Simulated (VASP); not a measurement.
Wanted: the native input for a VASP 6.6.1 run.

* Task: single point
* Functional: PBEsol
* Potentials or basis: VASP PAW PBE potentials, release 64 (Bi_d, Te)
* Cutoff: 500 eV
* k mesh: 8 × 8 × 8
* Occupations: fermi-dirac, width 0.15 eV
* Spin: no spin polarisation
* Dipole correction: no
* Further INCAR settings: ALGO = Normal; EDIFF = 1e-06; NBANDS = 18

The structure of BiTe lies in POSCAR:

```
BiTe
1.0
    2.4387528914      1.4080145216      3.3392614614
   -2.4387528914      1.4080145216      3.3392614614
    0.0000000000     -2.8160290432      3.3392614614
Bi Te
1 1
Direct
    0.5000000000      0.5000000000      0.5000000000
    0.0000000000      0.0000000000      0.0000000000
```

These files were run (other wordings do the same):

INCAR

```
PREC = Accurate
ENCUT = 500
EDIFF = 1E-6
ISMEAR = -1
SIGMA = 0.15
LREAL = False
LASPH = True
NELM = 120
ALGO = Normal
ISIF = 2
LWAVE = False
LCHARG = False
GGA = PS
NBANDS = 18
GGA_COMPAT = False
```

KPOINTS

```
Automatic mesh
0
Gamma
  8 8 8
```

Potentials or basis: VASP PAW PBE potentials, release 64 (Bi_d, Te).

Command:

```console
$ cat potpaw_PBE.64/Bi_d/POTCAR potpaw_PBE.64/Te/POTCAR > POTCAR
$ mpirun -np 1 vasp_std > vasp.out
```

It gave:

```
Pressure               : -3.2 GPa
Band gap on the k mesh : zero (an odd number of electrons rules out a gap without spin polarisation)
```

Caveat: the cell stands under tension; the PAW data sets were made with another functional, which shifts forces and pressure a little; spin-orbit coupling is left out, which moves the levels of the heavy elements; an odd number of electrons without spin polarisation forces a metal; a magnetic or distorted state may lie lower.

Wall time 71 s on 1 thread of Intel(R) Xeon(R) Processor (Emerald Rapids), with other jobs on the host, peak memory 0.22 GiB.
